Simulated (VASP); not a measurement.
# CsI (Fm-3m) in VASP: further runs

The runs below take CsI through single point, with PBE.

Program: VASP 6.6.1. These are calculated values, not measurements. Logs are shortened: lines on timing, memory, paths and dates and some standing lists are left out, and cuts for length are marked.

## 1. The cell of the first run

The structure is cubic, space group Fm-3m (No. 225). Conventional cell: a = 7.136 Å, b = 7.136 Å, c = 7.136 Å, α = 90.00°, β = 90.00°, γ = 90.00°. Within 4.7 Å of Cs (site symmetry m-3m) lie 6 I at 3.57 Å. I (site symmetry m-3m) has 6 Cs at 3.57 Å within 4.7 Å.

## 2. Single point, PBE

File INCAR:

```
PREC = Accurate
ENCUT = 500
EDIFF = 1E-6
ISMEAR = 0
SIGMA = 0.01
LREAL = F
LASPH = T
NELM = 120
ALGO = Normal
ISIF = 2
LWAVE = F
LCHARG = F
GGA = PE
NBANDS = 15
GGA_COMPAT = F
```

File KPOINTS:

```
regular mesh
0
Gamma
  6 6 6
```

File POSCAR:

```
CsI
1.0
    0.0000000000      3.5681124947      3.5681124947
    3.5681124947      0.0000000000      3.5681124947
    3.5681124947      3.5681124947      0.0000000000
Cs I
1 1
Direct
    0.0000000000      0.0000000000      0.0000000000
    0.5000000000      0.5000000000      0.5000000000
```

Potentials or basis: VASP PAW PBE potentials, release 64 (Cs_sv, I).

The run is started by

```
$ cat potpaw_PBE.64/Cs_sv/POTCAR potpaw_PBE.64/I/POTCAR > POTCAR
$ mpirun -np 1 vasp_std > vasp.out
```

OUTCAR:

```text
PREC = Accurate
   ENCUT = 500
   EDIFF = 1E-6
   ISMEAR = 0
   LREAL = F
   LASPH = T
   NELM = 120
   ISIF = 2
   GGA = PE

 ion  position               nearest neighbor table
   1  0.000  0.000  0.000-
   2  0.500  0.500  0.500-

  LATTYP: Found a face centered cubic cell.
 ALAT       =     7.1362249894

  Lattice vectors:

 A1 = (   0.0000000000,   3.5681124947,   3.5681124947)
 A2 = (   3.5681124947,   0.0000000000,   3.5681124947)
 A3 = (   3.5681124947,   3.5681124947,   0.0000000000)

Analysis of symmetry for initial positions (statically):
=====================================================================
 Subroutine PRICEL returns:
 Original cell was already a primitive cell.

 Routine SETGRP: Setting up the symmetry group for a
 face centered cubic supercell.

 Subroutine GETGRP returns: Found 48 space group operations
 (whereof 48 operations were pure point group operations)
 out of a pool of 48 trial point group operations.

The static configuration has the point symmetry O_h .

Analysis of symmetry for dynamics (positions and initial velocities):
=====================================================================
 Subroutine PRICEL returns:
 Original cell was already a primitive cell.

 Routine SETGRP: Setting up the symmetry group for a
 face centered cubic supercell.

 Subroutine GETGRP returns: Found 48 space group operations
 (whereof 48 operations were pure point group operations)
 out of a pool of 48 trial point group operations.

The dynamic configuration has the point symmetry O_h .

 Subroutine INISYM returns: Found 48 space group operations
 (whereof 48 operations are pure point group operations),
 and found     1 'primitive' translations

----------------------------------------------------------------------------------------

                                     Primitive cell

  volume of cell :      90.8543

  direct lattice vectors                    reciprocal lattice vectors
     0.000000000  3.568112495  3.568112495    -0.140130111  0.140130111  0.140130111
     3.568112495  0.000000000  3.568112495     0.140130111 -0.140130111  0.140130111
     3.568112495  3.568112495  0.000000000     0.140130111  0.140130111 -0.140130111

  length of vectors
     5.046073082  5.046073082  5.046073082     0.242712472  0.242712472  0.242712472

  position of ions in fractional coordinates (direct lattice)
     0.000000000  0.000000000  0.000000000
     0.500000000  0.500000000  0.500000000

  ion indices of the primitive-cell ions
[... 76 lines left out ...]
   PSTRESS=    0.0 pullay stress
   NELECT =      16.0000    total number of electrons
   NUPDOWN=      -1.0000    fix difference up-down
   EMIN   =  10.00;   EMAX   =-10.00  energy-range for DOS
   EFERMI =   0.00;   METHOD = LEGACY
   ISMEAR =     0;   SIGMA  =   0.01  broadening in eV -4-tet -1-fermi 0-gaus
   EFERMI_NEDOS =   21; number of points for ismear=-14 and -15
   IALGO  =     38    algorithm
   IMIX   =      4    mixing-type and parameters
     AMIX     =   0.40;   BMIX     =  1.00
     AMIX_MAG =   1.60;   BMIX_MAG =  1.00
  volume/ion in A,a.u.               =      45.43       306.56
  Fermi-wavevector in a.u.,A,eV,Ry     =   0.917627  1.734064 11.456646  0.842040
  Thomas-Fermi vector in A             =   2.042617
   LORBIT       =      0    0 simple, 1 ext, 2 COOP (PROOUT), +10 PAW based schemes
   GGA     = PE    functional components
   LHFCALC =     F    Hartree Fock is set to
   AEXX    =    0.0000 exact exchange contribution
   IVDW    =     0    specifies the selected vdW correction
   LEPSILON=     F    determine dielectric tensor
   LRPA    =     F    only Hartree local field effects (RPA)
 non-spin polarized calculation
 Gauss-broadening in eV      SIGMA  =   0.01
  energy-cutoff  :      500.00
  volume of cell :       90.85
 maximum number of plane-waves:      2332
 NGX is ok and might be reduce to    40
   NGX = 19   NGY = 19   NGZ = 19

 number of electron      16.0000000 magnetization

 Free energy of the ion-electron system (eV)
  ---------------------------------------------------
  ext. energy  EPLUGINS =         0.00000000
  ---------------------------------------------------
  free energy    TOTEN  =        -5.14711542 eV

  energy without entropy =       -5.14711542  energy(sigma->0) =       -5.14711542

 E-fermi :   0.7396     XC(G=0):  -7.8227

 val. band max:        0.6967848417   @ k =   0.0000   0.0000   0.0000
 cond. band min:       4.7025534396   @ k =   0.5000   0.5000   0.0000
 fundamental gap:      4.0057685979
 Fermi energy:         0.7396298298

 k-point     1 :       0.0000    0.0000    0.0000
  band No.  band energies     occupation
      1     -18.8589      2.00000
      2      -9.7887      2.00000
      3      -5.6985      2.00000
      4      -5.6985      2.00000
      5      -5.6985      2.00000
      6       0.6968      2.00000
      7       0.6968      2.00000
      8       0.6968      2.00000
      9       5.2301      0.00000
     10       6.2093      0.00000
     11       6.2093      0.00000
     12       6.2093      0.00000
     13       6.9571      0.00000
     14       6.9571      0.00000
[... 257 lines left out ...]
      2      -9.8050      2.00000
      3      -6.0913      2.00000
      4      -5.9537      2.00000
      5      -5.6811      2.00000
      6       0.1139      2.00000
      7       0.5132      2.00000
      8       0.5774      2.00000
      9       5.5085      0.00000
     10       7.5028      0.00000
     11       7.9102      0.00000
     12       8.5396      0.00000
     13       9.4077      0.00000
     14       9.8748      0.00000
     15      11.0197      0.00000

------------------------ aborting loop because EDIFF is reached ----------------------------------------

  FORCE on cell =-STRESS in cart. coord.  units (eV):
  Direction    XX          YY          ZZ          XY          YZ          ZX
  --------------------------------------------------------------------------------------
  -------------------------------------------------------------------------------------
  Total        2.8714540      2.8714540      2.8714540     -0.0000000      0.0000000      0.0000000
  in kB       50.6368680     50.6368680     50.6368680     -0.0000000      0.0000000      0.0000000
  external PRESSURE =      50.6368680 kB  Pullay stress =       0.0000000 kB

 VOLUME and BASIS-vectors are now :
 -----------------------------------------------------------------------------
  energy-cutoff  :      500.00
  volume of cell :       90.85
      direct lattice vectors                 reciprocal lattice vectors
     0.000000000  3.568112495  3.568112495    -0.140130111  0.140130111  0.140130111
     3.568112495  0.000000000  3.568112495     0.140130111 -0.140130111  0.140130111
     3.568112495  3.568112495  0.000000000     0.140130111  0.140130111 -0.140130111

 POSITION                                       TOTAL-FORCE (eV/Angst)
 -----------------------------------------------------------------------------------
      0.00000      0.00000      0.00000        -0.000000     -0.000000     -0.000000
      3.56811      3.56811      3.56811         0.000000      0.000000      0.000000
 -----------------------------------------------------------------------------------
    total drift:                                0.000000     -0.000000     -0.000000

  FREE ENERGIE OF THE ION-ELECTRON SYSTEM (eV)
  ---------------------------------------------------
  free  energy   TOTEN  =        -5.1471154155 eV

  energy  without entropy=       -5.1471154155  energy(sigma->0) =       -5.14711542
```

OSZICAR:

```text
N       E                     dE             d eps       ncg     rms          rms(c)
DAV:   1     0.878570477391E+02    0.87857E+02   -0.61177E+03   480   0.864E+02
DAV:   2     0.173394866040E+01   -0.86123E+02   -0.78378E+02   685   0.143E+02
DAV:   3    -0.515579333460E+01   -0.68897E+01   -0.68638E+01   627   0.446E+01
DAV:   4    -0.524446397230E+01   -0.88671E-01   -0.88661E-01   597   0.622E+00
DAV:   5    -0.524560023343E+01   -0.11363E-02   -0.11363E-02   642   0.689E-01    0.185E+00
DAV:   6    -0.514298693166E+01    0.10261E+00   -0.11821E-01   578   0.159E+00    0.134E+00
DAV:   7    -0.513798922887E+01    0.49977E-02   -0.10978E-01   606   0.148E+00    0.714E-01
DAV:   8    -0.514670435944E+01   -0.87151E-02   -0.12112E-02   494   0.624E-01    0.114E-01
DAV:   9    -0.514683388761E+01   -0.12953E-03   -0.58894E-04   648   0.143E-01    0.604E-02
DAV:  10    -0.514710878721E+01   -0.27490E-03   -0.41059E-04   501   0.101E-01    0.430E-02
DAV:  11    -0.514711296854E+01   -0.41813E-05   -0.62469E-05   557   0.416E-02    0.526E-03
DAV:  12    -0.514711592133E+01   -0.29528E-05   -0.10221E-05   543   0.184E-02    0.767E-03
DAV:  13    -0.514711541551E+01    0.50581E-06   -0.15020E-06   626   0.622E-03
   1 F= -.51471154E+01 E0= -.51471154E+01  d E =-.835120E-12
```

It took 46 s on 1 thread of Intel Xeon 8259CL, shared host; peak memory 0.24 GiB.

What came out:

| Property | Result |
| --- | --- |
| Free energy | -5.1471 eV |
| Pressure | 5.1 GPa |
| Band gap on the k mesh | 4.01 eV, indirect (least direct gap 4.04 eV) |

Caveat: spin-orbit coupling is left out, which moves the levels of the heavy elements.

(Continued in part 2 of 2.)
